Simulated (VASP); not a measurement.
# AlGa3N4 (Pm) in VASP: a series of runs, part 2 of 2

VASP 6.6.1. Earlier steps stand in the parts before.

### 3 Single point, r2SCAN (strain -0.0375 x Voigt [0, 0, 1, 0, 0, 0])

Input file POSCAR:

```
AlGa3N4
1.0
    5.1389202027      0.0000000000      0.0000165426
    0.0000000000      3.1634143065      0.0000000000
   -0.0036943801      0.0000000000      5.2716072818
Al Ga N
1 3 4
Direct
    0.0005828856      0.5000000000      0.6672982355
    0.4991712867      0.5000000000      0.3350606990
    0.4992511921      0.0000000000      0.8314570702
    0.9998609978      0.0000000000      0.1661913850
    0.1194130437      0.5000000000      0.3406010341
    0.1173310430      0.0000000000      0.8259310374
    0.6202395493      0.0000000000      0.1661937142
    0.6317500118      0.5000000000      0.6672678245
```

Input file INCAR.step1:

```
SYSTEM = AlGa3N4
PREC = Accurate
ENCUT = 520
ISMEAR = 0
SIGMA = 0.05
LREAL = .False.
LASPH = .True.
NELM = 60
NBANDS = 41
GGA = PE
ALGO = Normal
EDIFF = 1E-4
LWAVE = .True.
LCHARG = .False.
```

Input file INCAR.step2:

```
SYSTEM = AlGa3N4
PREC = Accurate
ENCUT = 520
EDIFF = 1E-7
ISMEAR = 0
SIGMA = 0.05
LREAL = .False.
LASPH = .True.
NELM = 60
ALGO = Normal
ISIF = 2
LWAVE = .False.
LCHARG = .False.
METAGGA = R2SCAN
LMIXTAU = .True.
NBANDS = 41
ISTART = 1
```

Input file KPOINTS:

```
regular mesh
0
Gamma
  6 8 4
  0 0 0
```

Potentials or basis: VASP PAW PBE potentials, release 64 (Al, Ga_d, N).

Launch:

```
$ cat potpaw_PBE.64/Al/POTCAR potpaw_PBE.64/Ga_d/POTCAR potpaw_PBE.64/N/POTCAR > POTCAR
$ cp INCAR.step1 INCAR
$ mpirun -np 1 vasp_std > vasp.out
$ cp INCAR.step2 INCAR
$ mpirun -np 1 vasp_std > vasp.out
```

It took 5.8 min on 1 thread of Intel Xeon 6975P-C (Granite Rapids), shared host; peak memory 0.33 GiB.

It converged, with:

* Free energy: -84.7207 eV
* Pressure: 9.5 GPa
* Largest force: 0.643 eV/Å
* Band gap on the k mesh: 3.03 eV

Forces in eV/Å, atoms in the order of the input:
```
Al  -0.252  0.000  0.444
Ga  -0.299  0.000 -0.415
Ga  -0.278  0.000 -0.495
Ga  -0.250  0.000  0.408
N    0.256  0.000 -0.429
N    0.164  0.000 -0.554
N    0.260  0.000  0.537
N    0.400  0.000  0.504
```

Stress tensor (GPa, compression positive):
```
 3.48  0.00  0.09
 0.00  5.25  0.00
 0.09  0.00 19.74
```

Levels at points of the mesh, in eV from the valence-band top:
| k point | band 27 | band 28 | band 29 | band 30 | band 31 | band 32 | band 33 | band 34 | band 35 | band 36 |
| --- | --- | --- | --- | --- | --- | --- | --- | --- | --- | --- |
| (0.00, 0.00, 0.00) | -1.08 | -1.02 | -0.23 | -0.14 | 0.00 | 3.03 | 5.42 | 5.78 | 6.18 | 7.16 |
| (0.50, 0.00, 0.00) | -1.86 | -0.85 | -0.74 | -0.47 | -0.30 | 4.90 | 5.04 | 5.37 | 5.83 | 8.42 |
| (0.00, 0.50, 0.00) | -3.67 | -2.34 | -2.33 | -1.99 | -1.91 | 6.06 | 6.11 | 7.73 | 7.93 | 8.99 |
| (0.50, 0.50, 0.00) | -3.48 | -1.99 | -1.73 | -1.70 | -1.67 | 6.36 | 6.55 | 6.65 | 6.98 | 8.71 |
| (0.00, 0.00, 0.50) | -2.12 | -0.93 | -0.89 | -0.66 | -0.58 | 5.18 | 5.33 | 6.80 | 7.20 | 8.28 |
| (0.50, 0.00, 0.50) | -2.06 | -1.93 | -1.45 | -1.41 | -1.36 | 5.89 | 5.97 | 6.10 | 6.49 | 8.47 |
| (0.00, 0.50, 0.50) | -2.64 | -2.35 | -2.32 | -1.06 | -0.91 | 5.95 | 5.95 | 6.40 | 6.42 | 6.73 |
| (0.50, 0.50, 0.50) | -1.99 | -1.91 | -1.81 | -1.81 | -1.78 | 5.04 | 5.07 | 5.17 | 5.55 | 8.11 |

Caveat: the cell differs from its parent crystal (strain -0.0375 x Voigt [0, 0, 1, 0, 0, 0]); the stress differs along the axes, from 3 to 20 GPa; the PAW data sets were made with another functional, which shifts forces and pressure a little.

### 4 Single point, r2SCAN (strain -0.1500 x Voigt [0, 0, 1, 0, 0, 0])

Changes to POSCAR since step 3:

```diff
@@ -2,5 +2,5 @@
 1.0
-    5.1389202027      0.0000000000      0.0000165426
+    5.1389202027      0.0000000000      0.0000146090
     0.0000000000      3.1634143065      0.0000000000
-   -0.0036943801      0.0000000000      5.2716072818
+   -0.0036943801      0.0000000000      4.6554453917
 Al Ga N
```

Input file INCAR.step1:

```
PREC = Accurate
ENCUT = 520
ISMEAR = 0
SIGMA = 0.05
LREAL = F
LASPH = T
NELM = 60
NBANDS = 41
GGA = PE
ALGO = Normal
EDIFF = 1E-4
LWAVE = T
LCHARG = F
```

Input file INCAR.step2:

```
PREC = Accurate
ENCUT = 520
EDIFF = 1E-6
ISMEAR = 0
SIGMA = 0.05
LREAL = F
LASPH = T
NELM = 60
ALGO = Normal
ISIF = 2
LWAVE = F
LCHARG = F
METAGGA = R2SCAN
LMIXTAU = T
NBANDS = 41
ISTART = 1
```

Input file KPOINTS:

```
Automatic mesh
0
Gamma
  6 8 4
```

Launch:

```
$ cat potpaw_PBE.64/Al/POTCAR potpaw_PBE.64/Ga_d/POTCAR potpaw_PBE.64/N/POTCAR > POTCAR
$ cp INCAR.step1 INCAR
$ mpirun -np 1 vasp_std > vasp.out
$ cp INCAR.step2 INCAR
$ mpirun -np 1 vasp_std > vasp.out
```

Wall time 4.7 min (1 thread of Intel Xeon 6975P-C (Granite Rapids), shared host); peak memory 0.3 GiB.

The run converged. Its results:

| Quantity | Value |
| --- | --- |
| Free energy | -80.8155 eV |
| Pressure | 54.6 GPa |
| Largest force | 5.013 eV/Å |
| Band gap on the k mesh | 3.08 eV |

Forces on the atoms (eV/Å):
```
Al  -2.018  0.000  4.112
Ga  -2.274  0.000 -3.915
Ga  -2.231  0.000 -4.382
Ga  -2.004  0.000  4.035
N    2.184  0.000 -4.243
N    1.745  0.000 -4.330
N    2.106  0.000  4.549
N    2.491  0.000  4.175
```

Stress tensor (GPa, compression positive):
```
 17.57   0.00   0.72
  0.00  29.32   0.00
  0.72   0.00 116.89
```

Levels at points of the mesh, in eV from the valence-band top:
```tsv
k point	band 29	band 30	band 31	band 32	band 33	band 34
(0.00, 0.00, 0.00)	-0.86	-0.63	0.00	3.08	4.45	5.32
(0.50, 0.00, 0.00)	-0.87	-0.80	-0.23	4.18	4.42	5.62
(0.00, 0.50, 0.00)	-3.14	-2.50	-2.31	5.47	5.55	7.52
(0.50, 0.50, 0.00)	-2.73	-2.71	-2.69	5.99	6.32	6.42
(0.00, 0.00, 0.50)	-1.58	-1.55	-1.14	4.90	4.99	6.59
(0.50, 0.00, 0.50)	-2.52	-2.44	-2.35	5.49	5.63	5.82
(0.00, 0.50, 0.50)	-2.33	-1.13	-0.90	5.34	5.70	7.38
(0.50, 0.50, 0.50)	-1.71	-1.68	-1.65	4.71	4.77	4.95
```

Caveat: the cell differs from its parent crystal (strain -0.1500 x Voigt [0, 0, 1, 0, 0, 0]); the stress differs along the axes, from 18 to 117 GPa; the PAW data sets were made with another functional, which shifts forces and pressure a little.

### 5 Single point, r2SCAN (strain -0.1125 x Voigt [0, 0, 1, 0, 0, 0])

Changes to POSCAR since step 4:

```diff
@@ -2,5 +2,5 @@
 1.0
-    5.1389202027      0.0000000000      0.0000146090
+    5.1389202027      0.0000000000      0.0000152536
     0.0000000000      3.1634143065      0.0000000000
-   -0.0036943801      0.0000000000      4.6554453917
+   -0.0036943801      0.0000000000      4.8608326884
 Al Ga N
```

Input file INCAR.step1:

```
  PREC = Accurate
  ENCUT = 520
  ISMEAR = 0
  SIGMA = 0.05
  LREAL = F
  LASPH = T
  NELM = 80
  NBANDS = 41
  GGA = PE
  ALGO = Normal
  EDIFF = 1E-4
  LWAVE = T
  LCHARG = F
```

Input file INCAR.step2:

```
  PREC = Accurate
  ENCUT = 520
  EDIFF = 1E-6
  ISMEAR = 0
  SIGMA = 0.05
  LREAL = F
  LASPH = T
  NELM = 80
  ALGO = Normal
  ISIF = 2
  LWAVE = F
  LCHARG = F
  METAGGA = R2SCAN
  LMIXTAU = T
  NBANDS = 41
  ISTART = 1
```

Input file KPOINTS:

```
regular mesh
0
Gamma
  6 8 4
```

Launch:

```
$ cat potpaw_PBE.64/Al/POTCAR potpaw_PBE.64/Ga_d/POTCAR potpaw_PBE.64/N/POTCAR > POTCAR
$ cp INCAR.step1 INCAR
$ mpirun -np 1 vasp_std > vasp.out
$ cp INCAR.step2 INCAR
$ mpirun -np 1 vasp_std > vasp.out
```

It took 6.8 min on 1 thread of Intel Xeon 6975P-C (Granite Rapids), shared host; peak memory 0.31 GiB.

Results (log left out):

```
Free energy            : -82.8134 eV
Pressure               : 35.6 GPa
Largest force          : 2.973 eV/Å
Band gap on the k mesh : 3.11 eV
```

Forces in eV/Å, atoms in the order of the input:
```
Al  -1.199  0.000  2.396
Ga  -1.367  0.000 -2.295
Ga  -1.331  0.000 -2.585
Ga  -1.188  0.000  2.343
N    1.298  0.000 -2.483
N    1.001  0.000 -2.570
N    1.247  0.000  2.699
N    1.538  0.000  2.495
```

Stress tensor (GPa, compression positive):
```
11.46  0.00  0.43
 0.00 19.10  0.00
 0.43  0.00 76.09
```

Levels at points of the mesh, in eV from the valence-band top:
```csv
k point,band 28,band 29,band 30,band 31,band 32,band 33,band 34,band 35
"(0.00, 0.00, 0.00)",-1.05,-0.66,-0.47,0.00,3.11,4.82,5.62,6.15
"(0.50, 0.00, 0.00)",-1.23,-0.77,-0.75,-0.25,4.45,4.67,5.58,6.05
"(0.00, 0.50, 0.00)",-2.88,-2.87,-2.32,-2.18,5.67,5.74,7.69,7.97
"(0.50, 0.50, 0.00)",-2.61,-2.37,-2.34,-2.32,6.14,6.43,6.53,6.91
"(0.00, 0.00, 0.50)",-1.53,-1.32,-1.22,-0.95,5.03,5.13,6.67,7.09
"(0.50, 0.00, 0.50)",-2.46,-2.14,-2.07,-2.00,5.64,5.76,5.92,6.31
"(0.00, 0.50, 0.50)",-2.49,-2.44,-1.14,-0.94,5.60,5.96,6.92,7.09
"(0.50, 0.50, 0.50)",-2.08,-1.80,-1.77,-1.73,4.90,4.92,5.09,5.41
```

Caveat: the cell differs from its parent crystal (strain -0.1125 x Voigt [0, 0, 1, 0, 0, 0]); the stress differs along the axes, from 11 to 76 GPa; the PAW data sets were made with another functional, which shifts forces and pressure a little.

### 6 Summary

```tsv
cell	gap on the mesh (eV)	pressure (GPa)	largest force (eV/Å)
a = 5.139, b = 3.163, c = 5.066 Å, 8 atoms	3.10	20.9	1.56
a = 5.139, b = 3.163, c = 5.272 Å, 8 atoms	3.03	9.5	0.64
a = 5.139, b = 3.163, c = 4.655 Å, 8 atoms	3.08	54.6	5.01
a = 5.139, b = 3.163, c = 4.861 Å, 8 atoms	3.11	35.6	2.97
```

Alike in all rows: task single point; level r2SCAN; potentials or basis VASP PAW PBE potentials, release 64 (Al, Ga_d, N); no spin polarisation; k mesh 6 × 8 × 4; cutoff (eV) 520; smearing gaussian 0.05 eV.

Caveats: the PAW data sets were made with another functional, which shifts forces and pressure a little; the stress differs along the axes, from 7 to 44 GPa (at least some runs); the stress differs along the axes, from 3 to 20 GPa (at least some runs); the stress differs along the axes, from 18 to 117 GPa (at least some runs); the stress differs along the axes, from 11 to 76 GPa (at least some runs).

Absolute energies hang on the potentials; compare differences alone.
